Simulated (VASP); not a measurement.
Here is a VASP 6.6.1 calculation.

The input INCAR:

```
  ALGO = Normal
  EDIFF = 1E-6
  ENCUT = 500
  GGA = PS
  GGA_COMPAT = False
  ISIF = 2
  ISMEAR = 1
  LASPH = True
  LCHARG = False
  LREAL = False
  LWAVE = False
  NBANDS = 12
  NELM = 120
  PREC = Accurate
  SIGMA = 0.15
```

KPOINTS

```
k-points
0
Gamma
  4 4 4
```

File POSCAR:

```
Tl
1.0
    3.1906970000     -3.1886290000      0.0000000000
    3.1906970000      3.1886290000      0.0000000000
   -0.0081170000      0.0000000000      4.5086170000
Tl
1
Direct
    0.0082270000      0.0082270000      0.9938600000
```

Potentials or basis: VASP PAW PBE potentials, release 64 (Tl_d).

The run is started by

```sh
$ cat potpaw_PBE.64/Tl_d/POTCAR > POTCAR
$ mpirun -np 1 vasp_std > vasp.out
```

**Question.** Predict the pressure.

**Answer.** -2.3 GPa.

**Question.** What does it give for the band gap on the k mesh?

**Answer.** Zero (an odd number of electrons rules out a gap without spin polarisation).

Caveat: the PAW data sets were made with another functional, which shifts forces and pressure a little; spin-orbit coupling is left out, which moves the levels of the heavy elements.

Cost: the PBEsol single point behind this took 19 s on one MPI rank of AMD EPYC 7R43 (Zen 3). The host was shared with other jobs.
